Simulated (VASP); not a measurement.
# GaN (P1) in VASP: further runs

GaN is run at these levels: HF; tasks: single point.

All numbers are computed with VASP 6.6.1; they aren't measurements. Logs are shortened: lines on timing, memory, paths and dates and some standing lists are left out, and cuts for length are marked.

### Step 1. The cell of the first run

The typed cell holds 2 atoms: a = 3.154 Å, b = 3.154 Å, c = 3.154 Å, α = 60.00°, β = 60.00°, γ = 60.00°.

### Step 2. Single point, HF

File POSCAR:

```
GaN
1.0
    0.0000000000      2.2300000000      2.2300000000
    2.2300000000      0.0000000000      2.2300000000
    2.2300000000      2.2300000000      0.0000000000
Ga N
1 1
Direct
    0.0000000000      0.0000000000      0.0000000000
    0.2720000000      0.2500000000      0.2360000000
```

File INCAR.step1:

```
PREC = Accurate ; ENCUT = 520
EDIFF = 1E-5 ; ISMEAR = 0
SIGMA = 0.01 ; LREAL = False
LASPH = True ; NELM = 120
ALGO = Normal ; ISIF = 2
LWAVE = True ; LCHARG = False
NBANDS = 16 ; GGA = PE
GGA_COMPAT = False
```

File INCAR.step2:

```
PREC = Accurate ; ENCUT = 520
EDIFF = 1E-6 ; ISMEAR = 0
SIGMA = 0.01 ; LREAL = False
LASPH = True ; NELM = 120
ALGO = Normal ; ISIF = 2
LWAVE = False ; LCHARG = False
GGA = PE ; LHFCALC = True
AEXX = 1.0 ; ALDAC = 0.0
AGGAC = 0.0 ; PRECFOCK = Normal
NBANDS = 16 ; ISTART = 1
GGA_COMPAT = False
```

File KPOINTS:

```
regular mesh
0
Gamma
  3 3 3
```

Potentials or basis: VASP PAW PBE potentials, release 64 (Ga_d, N).

On the command line:

```
cat potpaw_PBE.64/Ga_d/POTCAR potpaw_PBE.64/N/POTCAR > POTCAR
cp INCAR.step1 INCAR
mpirun -np 1 vasp_std > vasp.out
cp INCAR.step2 INCAR
mpirun -np 1 vasp_std > vasp.out
```

OUTCAR:

```text
PREC = Accurate
   ENCUT = 520
   EDIFF = 1E-6
   ISMEAR = 0
   LREAL = False
   LASPH = True
   NELM = 120
   ISIF = 2
   GGA = PE
   LHFCALC = True
   AEXX = 1.0
   PRECFOCK = Normal
   ISTART = 1

 ion  position               nearest neighbor table
   1  0.000  0.000  0.000-   2 1.87   2 1.93   2 1.95   2 1.97
   2  0.272  0.250  0.236-   1 1.87   1 1.93   1 1.95   1 1.97

  LATTYP: Found a face centered cubic cell.
 ALAT       =     4.4600000000

  Lattice vectors:

 A1 = (   0.0000000000,   2.2300000000,   2.2300000000)
 A2 = (   2.2300000000,   0.0000000000,   2.2300000000)
 A3 = (   2.2300000000,   2.2300000000,   0.0000000000)

Analysis of symmetry for initial positions (statically):
=====================================================================
 Subroutine PRICEL returns:
 Original cell was already a primitive cell.

 Routine SETGRP: Setting up the symmetry group for a
 face centered cubic supercell.

 Subroutine GETGRP returns: Found  1 space group operations
 (whereof  1 operations were pure point group operations)
 out of a pool of 48 trial point group operations.

The static configuration has the point symmetry C_1 .

Analysis of symmetry for dynamics (positions and initial velocities):
=====================================================================
 Subroutine PRICEL returns:
 Original cell was already a primitive cell.

 Routine SETGRP: Setting up the symmetry group for a
 face centered cubic supercell.

 Subroutine GETGRP returns: Found  1 space group operations
 (whereof  1 operations were pure point group operations)
 out of a pool of 48 trial point group operations.

The dynamic configuration has the point symmetry C_1 .

 Subroutine INISYM returns: Found  1 space group operations
 (whereof  1 operations are pure point group operations),
 and found     1 'primitive' translations

----------------------------------------------------------------------------------------

                                     Primitive cell

  volume of cell :      22.1791

  direct lattice vectors                    reciprocal lattice vectors
     0.000000000  2.230000000  2.230000000    -0.224215247  0.224215247  0.224215247
     2.230000000  0.000000000  2.230000000     0.224215247 -0.224215247  0.224215247
     2.230000000  2.230000000  0.000000000     0.224215247  0.224215247 -0.224215247

  length of vectors
     3.153696244  3.153696244  3.153696244     0.388352199  0.388352199  0.388352199

  position of ions in fractional coordinates (direct lattice)
     0.000000000  0.000000000  0.000000000
     0.272000000  0.250000000  0.236000000

  ion indices of the primitive-cell ions
   primitive index   ion index
                 1           1
                 2           2

----------------------------------------------------------------------------------------

 KPOINTS: regular mesh

Automatic generation of k-mesh.
 Grid dimensions read from file:
 generate k-points for:    3    3    3

 Generating k-lattice:

  Cartesian coordinates                     Fractional coordinates (reciprocal lattice)
    -0.074738416  0.074738416  0.074738416     0.333333333  0.000000000  0.000000000
     0.074738416 -0.074738416  0.074738416     0.000000000  0.333333333  0.000000000
     0.074738416  0.074738416 -0.074738416     0.000000000  0.000000000  0.333333333

  Length of vectors
     0.129450733  0.129450733  0.129450733

  Shift w.r.t. Gamma in fractional coordinates (k-lattice)
     0.000000000  0.000000000  0.000000000

 Subroutine IBZKPT returns following result:
 ===========================================

 Found     14 irreducible k-points:

 Following reciprocal coordinates:
            Coordinates               Weight
  0.000000  0.000000  0.000000      1.000000
  0.333333  0.000000  0.000000      2.000000
  0.000000  0.333333  0.000000      2.000000
  0.000000  0.000000  0.333333      2.000000
  0.333333  0.333333  0.333333      2.000000
  0.333333  0.333333  0.000000      2.000000
  0.000000  0.333333  0.333333      2.000000
  0.333333  0.000000  0.333333      2.000000
 -0.333333  0.333333  0.000000      2.000000
  0.000000 -0.333333  0.333333      2.000000
  0.333333  0.000000 -0.333333      2.000000
  0.333333  0.333333 -0.333333      2.000000
 -0.333333  0.333333 -0.333333      2.000000
  0.333333 -0.333333 -0.333333      2.000000
   k-points           NKPTS =     14   k-points in BZ     NKDIM =     27   number of bands    NBANDS=     16
   number of dos      NEDOS =    301   number of ions     NIONS =      2
   total plane-waves  NPLWV =  13824
   dimension x,y,z NGX =    24 NGY =   24 NGZ =   24
   dimension x,y,z NGXF=    48 NGYF=   48 NGZF=   48
   ions per type =               1   1
   NGX,Y,Z   is equivalent  to a cutoff of  12.65, 12.65, 12.65 a.u.
   NGXF,Y,Z  is equivalent  to a cutoff of  25.30, 25.30, 25.30 a.u.
 SYSTEM =  unknown system
   PREC   = accura    normal or accurate (medium, high low for compatibility)
   ISTART =      1    job   : 0-new  1-cont  2-samecut
   ICHARG =      0    charge: 1-file 2-atom 10-const
   ISPIN  =      1    spin polarized calculation?
   LNONCOLLINEAR =      F non collinear calculations
   LSORBIT =      F    spin-orbit coupling
   LASPH  =      T    aspherical Exc in radial PAW
   ENCUT  =  520.0 eV  38.22 Ry    6.18 a.u.   5.86  5.86  5.86*2*pi/ulx,y,z
   NELM   =    120;   NELMIN=  2; NELMDL=  0     # of ELM steps
   EDIFF  = 0.1E-05   stopping-criterion for ELM
   LREAL  =      F    real-space projection
   EDIFFG = 0.1E-04   stopping-criterion for IOM
   NSW    =      0    number of steps for IOM
   IBRION =     -1    ionic relax: 0-MD 1-quasi-New 2-CG
   NFREE  =      0    steps in history (QN), initial steepest desc. (CG)
   ISIF   =      2    stress and relaxation
   ISYM   =      3    0-nonsym 1-usesym 2-fastsym
   POTIM  = 0.5000    time-step for ionic-motion
   TEBEG  =    0.0;   TEEND  =   0.0 temperature during run
   PSTRESS=    0.0 pullay stress
   NELECT =      18.0000    total number of electrons
   NUPDOWN=      -1.0000    fix difference up-down
   EMIN   =  10.00;   EMAX   =-10.00  energy-range for DOS
   EFERMI =   0.00;   METHOD = LEGACY
   ISMEAR =     0;   SIGMA  =   0.01  broadening in eV -4-tet -1-fermi 0-gaus
   EFERMI_NEDOS =   21; number of points for ismear=-14 and -15
   IALGO  =     38    algorithm
   IMIX   =      1    mixing-type and parameters
     AMIX     =   0.40;   BMIX     =  1.00
     AMIX_MAG =   1.60;   BMIX_MAG =  1.00
  volume/ion in A,a.u.               =      11.09        74.84
  Fermi-wavevector in a.u.,A,eV,Ry     =   1.527041  2.885690 31.726818  2.331855
  Thomas-Fermi vector in A             =   2.634992
   LORBIT       =      0    0 simple, 1 ext, 2 COOP (PROOUT), +10 PAW based schemes
   GGA     = PE    functional components
   LHFCALC =     T    Hartree Fock is set to
   PRECFOCK=normal    Normal, Fast or Accurate (Low or Medium for compatibility)
   ENCUT4O =  -1.0   cutoff for four orbital integrals eV
   NKREDX  =     1    reduce k-point grid by
   NKREDY  =     1    reduce k-point grid by
   NKREDZ  =     1    reduce k-point grid by
   AEXX    =    1.0000 exact exchange contribution
   HFSCREEN=    0.0000 screening length (either q_TF or 0.3 A-1)
   HFSCREENC=   0.0000 screening length for correlation (either q_TF or 0.3 A-1)
   ENCUTFOCK=  -1.0 apply spherical cutoff to Coloumb kernel
   IVDW    =     0    specifies the selected vdW correction
   LEPSILON=     F    determine dielectric tensor
   LRPA    =     F    only Hartree local field effects (RPA)
 non-spin polarized calculation
 Gauss-broadening in eV      SIGMA  =   0.01
  energy-cutoff  :      520.00
  volume of cell :       22.18
 maximum number of plane-waves:       609
  NGX = 18; NGY = 18; NGZ = 18

 number of electron      18.0000014 magnetization

 Free energy of the ion-electron system (eV)
  ---------------------------------------------------
  ext. energy  EPLUGINS =         0.00000000
  ---------------------------------------------------
  free energy    TOTEN  =       -24.09893813 eV

  energy without entropy =      -24.09893813  energy(sigma->0) =      -24.09893813

 E-fermi :   2.0031     XC(G=0):   0.0000

 val. band max:        1.8325445910   @ k =   0.0000   0.0000   0.0000
 cond. band min:      13.1886031680   @ k =   0.0000   0.0000   0.0000
 fundamental gap:     11.3560585769
 Fermi energy:         2.0031453113

 k-point     1 :       0.0000    0.0000    0.0000
  band No.  band energies     occupation
      1     -20.2257      2.00000
      2     -20.0444      2.00000
      3     -20.0423      2.00000
      4     -19.8321      2.00000
      5     -19.6857      2.00000
      6     -19.6844      2.00000
[... 8 lines left out ...]
     15      31.2561      0.00000
     16      31.3302      0.00000

 k-point     2 :       0.3333    0.0000    0.0000
  band No.  band energies     occupation
      1     -20.6785      2.00000
      2     -19.9583      2.00000
      3     -19.9551      2.00000
      4     -19.6764      2.00000
      5     -19.6750      2.00000
      6     -17.3907      2.00000
[... 8 lines left out ...]
     15      30.2502      0.00000
     16      30.3269      0.00000

 k-point     3 :       0.0000    0.3333    0.0000
  band No.  band energies     occupation
      1     -20.6971      2.00000
      2     -19.9686      2.00000
      3     -19.9635      2.00000
      4     -19.6786      2.00000
      5     -19.6743      2.00000
      6     -17.3953      2.00000
[... 8 lines left out ...]
     15      30.3626      0.00000
     16      30.5262      0.00000

 k-point     4 :       0.0000    0.0000    0.3333
  band No.  band energies     occupation
      1     -20.7119      2.00000
      2     -19.9721      2.00000
      3     -19.9681      2.00000
      4     -19.6793      2.00000
      5     -19.6746      2.00000
      6     -17.3983      2.00000
[... 8 lines left out ...]
     15      30.4600      0.00000
     16      30.5921      0.00000
[... 134 lines left out ...]
 k-point    12 :       0.3333    0.3333   -0.3333
  band No.  band energies     occupation
      1     -20.7926      2.00000
      2     -19.9096      2.00000
      3     -19.8452      2.00000
      4     -19.7451      2.00000
      5     -19.6725      2.00000
      6     -15.5384      2.00000
[... 8 lines left out ...]
     15      31.7477      0.00000
     16      36.8331      0.00000

 k-point    13 :      -0.3333    0.3333   -0.3333
  band No.  band energies     occupation
      1     -20.7845      2.00000
      2     -19.9080      2.00000
      3     -19.8452      2.00000
      4     -19.7423      2.00000
      5     -19.6743      2.00000
      6     -15.5258      2.00000
[... 8 lines left out ...]
     15      31.7867      0.00000
     16      36.8802      0.00000

 k-point    14 :       0.3333   -0.3333   -0.3333
  band No.  band energies     occupation
      1     -20.7785      2.00000
      2     -19.9071      2.00000
      3     -19.8403      2.00000
      4     -19.7387      2.00000
      5     -19.6768      2.00000
      6     -15.5009      2.00000
[... 8 lines left out ...]
     15      31.7996      0.00000
     16      36.9624      0.00000

------------------------ aborting loop because EDIFF is reached ----------------------------------------

  FORCE on cell =-STRESS in cart. coord.  units (eV):
  Direction    XX          YY          ZZ          XY          YZ          ZX
  --------------------------------------------------------------------------------------
  -------------------------------------------------------------------------------------
  Total        1.0495379      1.0660619      1.0139759     -0.5164517      0.3540982     -0.2502198
  in kB       75.8165670     77.0102298     73.2476398    -37.3074619     25.5793657    -18.0753922
  external PRESSURE =      75.3581455 kB  Pullay stress =       0.0000000 kB

 VOLUME and BASIS-vectors are now :
 -----------------------------------------------------------------------------
  energy-cutoff  :      520.00
  volume of cell :       22.18
      direct lattice vectors                 reciprocal lattice vectors
     0.000000000  2.230000000  2.230000000    -0.224215247  0.224215247  0.224215247
     2.230000000  0.000000000  2.230000000     0.224215247 -0.224215247  0.224215247
     2.230000000  2.230000000  0.000000000     0.224215247  0.224215247 -0.224215247

 POSITION                                       TOTAL-FORCE (eV/Angst)
 -----------------------------------------------------------------------------------
      0.00000      0.00000      0.00000        -0.547526      0.384165      0.798484
      1.08378      1.13284      1.16406         0.547526     -0.384165     -0.798484
 -----------------------------------------------------------------------------------
    total drift:                                0.000230     -0.000054     -0.000307

  FREE ENERGIE OF THE ION-ELECTRON SYSTEM (eV)
  ---------------------------------------------------
  free  energy   TOTEN  =       -24.0989381268 eV

  energy  without entropy=      -24.0989381268  energy(sigma->0) =      -24.09893813
```

Run time: 10 min. Hardware: 1 thread of AMD EPYC, shared host; peak memory 0.12 GiB.

Results:

```
Free energy            : -24.0989 eV
Pressure               : 7.5 GPa
Largest force          : 1.042 eV/Å
Band gap on the k mesh : 11.36 eV
```

Forces on the atoms (eV/Å):
```
Ga  -0.548  0.384  0.798
N    0.548 -0.384 -0.798
```

Stress tensor (GPa, compression positive):
```
 7.58 -3.73 -1.81
-3.73  7.70  2.56
-1.81  2.56  7.32
```

Levels at points of the mesh, in eV from the valence-band top:
| k point | band 5 | band 6 | band 7 | band 8 | band 9 | band 10 | band 11 | band 12 | band 13 | band 14 |
| --- | --- | --- | --- | --- | --- | --- | --- | --- | --- | --- |
| (0.00, 0.00, 0.00) | -21.52 | -21.52 | -0.32 | -0.08 | 0.00 | 11.36 | 20.72 | 20.75 | 20.90 | 28.88 |

Caveat: the k points lie up to 0.81 Å⁻¹ apart; the PAW data sets were made with another functional, which shifts forces and pressure a little.

(Part 1 of 2 ends here.)
